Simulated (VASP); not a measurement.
Input of a VASP 6.6.1 run:

INCAR

```
SYSTEM = Mg109O107
ALGO = Normal ; EDIFF = 1E-6
ENCUT = 520 ; GGA = PS
ISIF = 2 ; ISMEAR = -1
ISPIN = 2 ; LASPH = .TRUE.
LCHARG = .FALSE. ; LORBIT = 11
LREAL = Auto ; LUSENCCL = .FALSE.
LWAVE = .FALSE. ; MAGMOM = 0 0 0 0 0 0 0 0 0 0 0 0 0 0 0 0 0 0 0 0 0 0 0 0 0 0 0 0 0 0 0 0 0 0 0 0 0 0 0 0 0 0 0 0 0 0 0 0 0 0 0 0 0 0 0 0 0 0 0 0 0 0 0 0 0 0 0 0 0 0 0 0 0 0 0 0 0 0 0 0 0 0 0 0 0 0 0 0 0 0 0 0 0 0 0 0 0 0 0 0 0 0 0 0 0 0 0 0 0 0 0 0 0 0 0 0 0 0 0 0 0 0 0 0 0 0 0 0 0 0 0 0 0 0 0.143 0 0 0 0 0 0 0 0 0 0 0 0 0 0.143 0.143 0 0 0 0 0 0 0 0 0 0 0 0 0 0 0 0 0 0 0 0 0 0 0 0 0 0.143 0 0 0.143 0 0 0 0 0 0 0 0 0 0 0 0 0 0 0 0 0 0 0 0 0 0 0 0.143 0 0 0 0 0 0 0 0 0.143 0 0 0 0
NBANDS = 548 ; NELECT = 859.0
NELM = 150 ; PREC = Accurate
SIGMA = 0.05
```

Contents of KPOINTS:

```
k-points
0
G
  1 1 1
  0 0 0
```

POSCAR

```
Mg109O107
1.0
   12.6432110000      0.0000000000      0.0000000000
    0.0000000000     12.6432110000      0.0000000000
    0.0000000000      0.0000000000     12.6432110000
O Mg
107 109
Direct
    0.1661330000      0.0001860000      0.0003120000
    0.1660430000      0.0003590000      0.3332040000
    0.1660080000      0.9994330000      0.6671710000
    0.1656170000      0.3334600000      0.0008630000
    0.1659420000      0.3336100000      0.3328390000
    0.1637580000      0.3327080000      0.6689460000
[... 208 lines left out ...]
    0.6682600000      0.8358980000      0.5000940000
    0.6671060000      0.8343340000      0.8340690000
```

Potentials or basis: VASP PAW PBE potentials, release 64 (O, Mg).

Run with:

```sh
$ cat potpaw_PBE.64/O/POTCAR potpaw_PBE.64/Mg/POTCAR > POTCAR
$ mpirun -np 1 vasp_gam > vasp.out
```

(1) Estimate the largest force.

(2) Predict the net moment.

## Answers

(1) 0.117 eV/Å.

(2) 0.87 μB per cell.

Caveat: the k points lie up to 0.50 Å⁻¹ apart; the cell carries a net charge on a neutralising background, which shifts energy and pressure; the PAW data sets were made with another functional, which shifts forces and pressure a little.

Cost: the PBEsol single point behind this (216 atoms in its input) took 10 min on one NVIDIA H100 GPU, with one MPI rank of AMD EPYC 7R13 (Zen 3). The host and GPU were shared with other jobs, which can slow a run.
